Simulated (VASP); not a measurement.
Set up this calculation in VASP 6.6.1, as the native input.

```yaml
Task: single point
Functional: PBE
Dispersion: D3(BJ)
Potentials_or_basis: VASP PAW PBE potentials, release 64 (Al)
Cutoff: 520 eV
k_mesh: 18 × 18 × 4
Occupations: gaussian, width 0.15 eV
Spin: no spin polarisation
Dipole_correction: no
Further_INCAR_settings: ALGO = Fast; EDIFF = 1e-07; NBANDS = 14
```

The structure of Al lies in POSCAR:

```
Al
1.0
    3.0114000000      0.0000000000      0.0000000000
   -1.5057000000      2.6079489009      0.0000000000
    0.0000000000      0.0000000000     10.0395000000
Al
4
Direct
    0.0000000000      0.0000000000      0.0000000000
    0.3333333333      0.6666666667      0.2500000000
    0.0000000000      0.0000000000      0.5000000000
    0.6666666667      0.3333333333      0.7500000000
```

This isn't the form of Al at room conditions, which is fcc.

These files were run (other wordings do the same):

INCAR

```
SYSTEM = Al
ALGO = Fast
EDIFF = 1E-7
ENCUT = 520
GGA = PE
ISIF = 2
ISMEAR = 0
IVDW = 12
LASPH = .True.
LCHARG = .False.
LREAL = .False.
LWAVE = .False.
NBANDS = 14
NELM = 60
PREC = Accurate
SIGMA = 0.15
```

KPOINTS

```
k-points
0
Gamma
  18 18 4
  0 0 0
```

Potentials or basis: VASP PAW PBE potentials, release 64 (Al).

Launch:

```sh
$ cat potpaw_PBE.64/Al/POTCAR > POTCAR
$ mpirun -np 1 vasp_std > vasp.out
```

It gave:

- Pressure: -11.1 GPa
- Band gap on the k mesh: zero (bands 6 and 7 overlap by 4.67 eV)
- Dispersion energy per atom: -0.280 eV

Caveat: the cell stands under tension.

Wall time 2.3 min on 1 thread of Intel(R) Xeon(R) Platinum 8259CL CPU @ 2.50GHz (Skylake/Cascade Lake), with other jobs on the host, peak memory 0.26 GiB.
